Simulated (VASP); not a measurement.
# InSe (R3m) in VASP: further runs

Aim: see how the results for InSe move with the level of theory and the settings. Levels: PBE, PBEsol+D3(BJ). Tasks: single point.

Program: VASP 6.6.1. These are calculated values, not measurements. Logs are shortened: lines on timing, memory, paths and dates and some standing lists are left out, and cuts for length are marked.

**Measured values to compare with.**

“The Interaction of Hydrogen with the van der Waals Crystal γ-InSe”, 2020, pmc:7321205 reports, for a bulk crystal of InSe at 300 K: band gap 1.25 eV.

The results are compared with them further down.

**1. The cell of the first run**

It takes space group R3m (No. 160, trigonal). Conventional cell: a = 4.000 Å, b = 4.000 Å, c = 25.320 Å, α = 90.00°, β = 90.00°, γ = 120.00°. In (site symmetry 3m) has 3 Se at 2.63 Å and 1 In at 2.82 Å within 3.5 Å. Within 3.5 Å of In (site symmetry 3m) lie 3 Se at 2.64 Å and 1 In at 2.82 Å. Within 3.5 Å of Se (site symmetry 3m) lie 3 In at 2.63 Å. Se (site symmetry 3m) has 3 In at 2.64 Å within 3.5 Å.

**2. Single point, PBE, collinear spin**

INCAR reads:

```
SYSTEM = InSe
PREC = Accurate ; ENCUT = 520
EDIFF = 1E-6 ; ISMEAR = 1
SIGMA = 0.1 ; LREAL = .FALSE.
LASPH = .TRUE. ; NELM = 150
ALGO = Normal ; ISIF = 2
LWAVE = .FALSE. ; LCHARG = .TRUE.
ISPIN = 2 ; MAGMOM = 0.5 -0.25 0 0
LORBIT = 11 ; GGA = PE
LELF = .TRUE. ; LVHAR = .TRUE.
NBANDS = 31
```

KPOINTS reads:

```
regular mesh
0
G
  8 8 8
  0 0 0
```

POSCAR reads:

```
InSe
1.0
    2.0000000000      1.1547005384      8.4400000000
   -2.0000000000      1.1547005384      8.4400000000
    0.0000000000     -2.3094010768      8.4400000000
In Se
2 2
Direct
    0.8886000000      0.8886000000      0.8886000000
    0.0000000000      0.0000000000      0.0000000000
    0.1719000000      0.1719000000      0.1719000000
    0.3835000000      0.3835000000      0.3835000000
```

Potentials or basis: VASP PAW PBE potentials, release 64 (In_d, Se).

Started as:

```
$ cat potpaw_PBE.64/In_d/POTCAR potpaw_PBE.64/Se/POTCAR > POTCAR
$ mpirun -np 1 vasp_std > vasp.out
```

OUTCAR:

```text
SYSTEM = InSe
   PREC = Accurate
   ENCUT = 520
   EDIFF = 1E-6
   ISMEAR = 1
   LREAL = .FALSE.
   LASPH = .TRUE.
   NELM = 150
   ISIF = 2
   ISPIN = 2
   LORBIT = 11
   GGA = PE

 ion  position               nearest neighbor table
   1  0.889  0.889  0.889-   3 2.63   3 2.63   3 2.63   2 2.82
   2  0.000  0.000  0.000-   4 2.64   4 2.64   4 2.64   1 2.82
   3  0.172  0.172  0.172-   1 2.63   1 2.63   1 2.63
   4  0.383  0.383  0.383-   2 2.64   2 2.64   2 2.64

  LATTYP: Found a trigonal (rhomboedric) cell.
 ALAT       =     8.7502533297
 COS(alpha) =     0.8955162542

  Lattice vectors:

 A1 = (   2.0000000000,   1.1547005384,   8.4400000000)
 A2 = (  -2.0000000000,   1.1547005384,   8.4400000000)
 A3 = (   0.0000000000,  -2.3094010768,   8.4400000000)

Analysis of symmetry for initial positions (statically):
=====================================================================
 Subroutine PRICEL returns:
 Original cell was already a primitive cell.

 Routine SETGRP: Setting up the symmetry group for a
 trigonal (rhombohedral) supercell.

 Subroutine GETGRP returns: Found  6 space group operations
 (whereof  6 operations were pure point group operations)
 out of a pool of 12 trial point group operations.

The static configuration has the point symmetry C_3v.

Analysis of symmetry for dynamics (positions and initial velocities):
=====================================================================
 Subroutine PRICEL returns:
 Original cell was already a primitive cell.

 Routine SETGRP: Setting up the symmetry group for a
 trigonal (rhombohedral) supercell.

 Subroutine GETGRP returns: Found  6 space group operations
 (whereof  6 operations were pure point group operations)
 out of a pool of 12 trial point group operations.

The dynamic configuration has the point symmetry C_3v.

Analysis of structural, dynamic, and magnetic symmetry:
=====================================================================
 Subroutine PRICEL returns:
 Original cell was already a primitive cell.

 Routine SETGRP: Setting up the symmetry group for a
 trigonal (rhombohedral) supercell.

 Subroutine GETGRP returns: Found  6 space group operations
 (whereof  6 operations were pure point group operations)
 out of a pool of 12 trial point group operations.

The overall configuration has the point symmetry C_3v.

 Subroutine INISYM returns: Found  6 space group operations
 (whereof  6 operations are pure point group operations),
 and found     1 'primitive' translations

----------------------------------------------------------------------------------------

                                     Primitive cell

  volume of cell :     116.9481

  direct lattice vectors                    reciprocal lattice vectors
     2.000000000  1.154700538  8.440000000     0.250000000  0.144337567  0.039494471
    -2.000000000  1.154700538  8.440000000    -0.250000000  0.144337567  0.039494471
     0.000000000 -2.309401077  8.440000000     0.000000000 -0.288675135  0.039494471

  length of vectors
     8.750253330  8.750253330  8.750253330     0.291364285  0.291364285  0.291364285

  position of ions in fractional coordinates (direct lattice)
     0.888600000  0.888600000  0.888600000
     0.000000000  0.000000000  0.000000000
     0.171900000  0.171900000  0.171900000
     0.383500000  0.383500000  0.383500000

  ion indices of the primitive-cell ions
   primitive index   ion index
                 1           1
                 2           2
                 3           3
                 4           4

----------------------------------------------------------------------------------------

 KPOINTS: regular mesh

Automatic generation of k-mesh.
 Grid dimensions read from file:
 generate k-points for:    8    8    8

 Generating k-lattice:

  Cartesian coordinates                     Fractional coordinates (reciprocal lattice)
     0.031250000  0.018042196  0.004936809     0.125000000  0.000000000  0.000000000
    -0.031250000  0.018042196  0.004936809     0.000000000  0.125000000  0.000000000
     0.000000000 -0.036084392  0.004936809     0.000000000  0.000000000  0.125000000

  Length of vectors
     0.036420536  0.036420536  0.036420536

  Shift w.r.t. Gamma in fractional coordinates (k-lattice)
     0.000000000  0.000000000  0.000000000

 Subroutine IBZKPT returns following result:
 ===========================================

 Found     65 irreducible k-points:

 Following reciprocal coordinates:
            Coordinates               Weight
  0.000000  0.000000  0.000000      1.000000
  0.125000 -0.000000  0.000000      6.000000
  0.250000 -0.000000  0.000000      6.000000
  0.375000  0.000000  0.000000      6.000000
  0.500000 -0.000000  0.000000      3.000000
  0.125000  0.125000  0.000000      6.000000
[... 16 lines left out ...]
  0.250000  0.125000  0.125000      6.000000
  0.375000  0.125000  0.125000      6.000000
 [... further k-points ...]
   k-points           NKPTS =     65   k-points in BZ     NKDIM =     65   number of bands    NBANDS=     31
   number of dos      NEDOS =    301   number of ions     NIONS =      4
   total plane-waves  NPLWV = 343000
   dimension x,y,z NGX =    70 NGY =   70 NGZ =   70
   dimension x,y,z NGXF=   140 NGYF=  140 NGZF=  140
   ions per type =               2   2
   NGX,Y,Z   is equivalent  to a cutoff of  13.30, 13.30, 13.30 a.u.
   NGXF,Y,Z  is equivalent  to a cutoff of  26.60, 26.60, 26.60 a.u.
 SYSTEM =  InSe
   PREC   = accura    normal or accurate (medium, high low for compatibility)
   ISTART =      0    job   : 0-new  1-cont  2-samecut
   ICHARG =      2    charge: 1-file 2-atom 10-const
   ISPIN  =      2    spin polarized calculation?
   LNONCOLLINEAR =      F non collinear calculations
   LSORBIT =      F    spin-orbit coupling
   LASPH  =      T    aspherical Exc in radial PAW
   ENCUT  =  520.0 eV  38.22 Ry    6.18 a.u.  16.27 16.27 16.27*2*pi/ulx,y,z
   NELM   =    150;   NELMIN=  2; NELMDL= -5     # of ELM steps
   EDIFF  = 0.1E-05   stopping-criterion for ELM
   LREAL  =      F    real-space projection
   EDIFFG = 0.1E-04   stopping-criterion for IOM
   NSW    =      0    number of steps for IOM
   IBRION =     -1    ionic relax: 0-MD 1-quasi-New 2-CG
   NFREE  =      0    steps in history (QN), initial steepest desc. (CG)
   ISIF   =      2    stress and relaxation
   ISYM   =      2    0-nonsym 1-usesym 2-fastsym
   POTIM  = 0.5000    time-step for ionic-motion
   TEBEG  =    0.0;   TEEND  =   0.0 temperature during run
   PSTRESS=    0.0 pullay stress
   NELECT =      38.0000    total number of electrons
   NUPDOWN=      -1.0000    fix difference up-down
   EMIN   =  10.00;   EMAX   =-10.00  energy-range for DOS
   EFERMI =   0.00;   METHOD = LEGACY
   ISMEAR =     1;   SIGMA  =   0.10  broadening in eV -4-tet -1-fermi 0-gaus
   EFERMI_NEDOS =   21; number of points for ismear=-14 and -15
   IALGO  =     38    algorithm
   IMIX   =      4    mixing-type and parameters
     AMIX     =   0.40;   BMIX     =  1.00
     AMIX_MAG =   1.60;   BMIX_MAG =  1.00
  volume/ion in A,a.u.               =      29.24       197.30
  Fermi-wavevector in a.u.,A,eV,Ry     =   1.125481  2.126852 17.234615  1.266709
  Thomas-Fermi vector in A             =   2.262159
   LORBIT       =     11    0 simple, 1 ext, 2 COOP (PROOUT), +10 PAW based schemes
   GGA     = PE    functional components
   LHFCALC =     F    Hartree Fock is set to
   AEXX    =    0.0000 exact exchange contribution
   IVDW    =     0    specifies the selected vdW correction
   LEPSILON=     F    determine dielectric tensor
   LRPA    =     F    only Hartree local field effects (RPA)
 spin polarized calculation
 Methfessel and Paxton  Order N= 1 SIGMA  =   0.10
  energy-cutoff  :      520.00
  volume of cell :      116.95
 maximum number of plane-waves:      3176
 NGX is ok and might be reduce to    70

 number of electron      37.9999998 magnetization       0.0000165

 number of electron      37.9999998 magnetization      -0.0000313

 Free energy of the ion-electron system (eV)
  ---------------------------------------------------
  ext. energy  EPLUGINS =         0.00000000
  ---------------------------------------------------
  free energy    TOTEN  =       -14.13706576 eV

  energy without entropy =      -14.13712250  energy(sigma->0) =      -14.13708467

 E-fermi :   4.1651     XC(G=0):  -8.9043

 val. band max:        4.1047904301   @ k =   0.5000   0.5000   0.5000
 cond. band min:       4.5337340212   @ k =   0.5000   0.5000   0.5000
 fundamental gap:      0.4289435911
 Fermi energy:         4.1651289308

 spin component 1

 k-point     1 :       0.0000    0.0000    0.0000
  band No.  band energies     occupation
      1     -10.6759      1.00000
      2     -10.5077      1.00000
      3     -10.5077      1.00000
      4     -10.4357      1.00000
      5     -10.4357      1.00000
      6     -10.4122      1.00000
[... 805 lines left out ...]
     30      13.4068      0.00000
     31      13.4095      0.00000

 [... further k-points ...]

 spin component 2

 k-point     1 :       0.0000    0.0000    0.0000
  band No.  band energies     occupation
      1     -10.6759      1.00000
      2     -10.5077      1.00000
      3     -10.5077      1.00000
      4     -10.4357      1.00000
      5     -10.4357      1.00000
      6     -10.4122      1.00000
[... 805 lines left out ...]
     30      13.4068      0.00000
     31      13.4095      0.00000

 [... further k-points ...]

------------------------ aborting loop because EDIFF is reached ----------------------------------------

  FORCE on cell =-STRESS in cart. coord.  units (eV):
  Direction    XX          YY          ZZ          XY          YZ          ZX
  --------------------------------------------------------------------------------------
  -------------------------------------------------------------------------------------
  Total        2.3318589      2.3318589      1.4549178      0.0000000      0.0000000      0.0000000
  in kB       31.9462423     31.9462423     19.9322347      0.0000000      0.0000000      0.0000000
  external PRESSURE =      27.9415731 kB  Pullay stress =       0.0000000 kB

 VOLUME and BASIS-vectors are now :
 -----------------------------------------------------------------------------
  energy-cutoff  :      520.00
  volume of cell :      116.95
      direct lattice vectors                 reciprocal lattice vectors
     2.000000000  1.154700538  8.440000000     0.250000000  0.144337567  0.039494471
    -2.000000000  1.154700538  8.440000000    -0.250000000  0.144337567  0.039494471
     0.000000000 -2.309401077  8.440000000     0.000000000 -0.288675135  0.039494471

 POSITION                                       TOTAL-FORCE (eV/Angst)
 -----------------------------------------------------------------------------------
      0.00000      0.00000     22.49935         0.000000     -0.000000      0.380785
      0.00000      0.00000      0.00000         0.000000     -0.000000     -0.365002
      0.00000      0.00000      4.35251         0.000000      0.000000     -0.273734
      0.00000      0.00000      9.71022         0.000000     -0.000000      0.257950
 -----------------------------------------------------------------------------------
    total drift:                               -0.000000      0.000000      0.000313

  FREE ENERGIE OF THE ION-ELECTRON SYSTEM (eV)
  ---------------------------------------------------
  free  energy   TOTEN  =       -14.1370657622 eV

  energy  without entropy=      -14.1371225005  energy(sigma->0) =      -14.13708467

 total charge

# of ion       s       p       d       tot
------------------------------------------
    1        0.858   0.672   9.886  11.416
    2        0.858   0.670   9.886  11.414
    3        1.472   2.346   0.024   3.842
    4        1.473   2.344   0.024   3.841
--------------------------------------------------
tot          4.661   6.032  19.819  30.512

 magnetization (x)

# of ion       s       p       d       tot
------------------------------------------
    1       -0.000  -0.000  -0.000  -0.000
    2        0.000   0.000   0.000   0.000
    3       -0.000   0.000   0.000   0.000
    4        0.000   0.000  -0.000   0.000
--------------------------------------------------
tot         -0.000   0.000   0.000  -0.000
```

It took 37 min on 1 thread of Intel Xeon Platinum 8488C (Sapphire Rapids), shared host; peak memory 1.1 GiB.

What came out:

- Free energy: -14.1371 eV
- Pressure: 2.8 GPa
- Largest force: 0.381 eV/Å
- Band gap on the k mesh: 0.43 eV
- Net moment: 0.00 μB per cell
- Valence electrons inside the program's atomic spheres: In 11.42, 11.41; Se 3.84

Forces on the atoms (eV/Å):
```
In   0.000  0.000  0.381
In   0.000  0.000 -0.365
Se   0.000  0.000 -0.274
Se   0.000  0.000  0.258
```

Stress tensor (GPa, compression positive):
```
3.19 0.00 0.00
0.00 3.19 0.00
0.00 0.00 1.99
```

Caveat: spin-orbit coupling is left out, which moves the levels of the heavy elements.

[end of part 1 of 2]
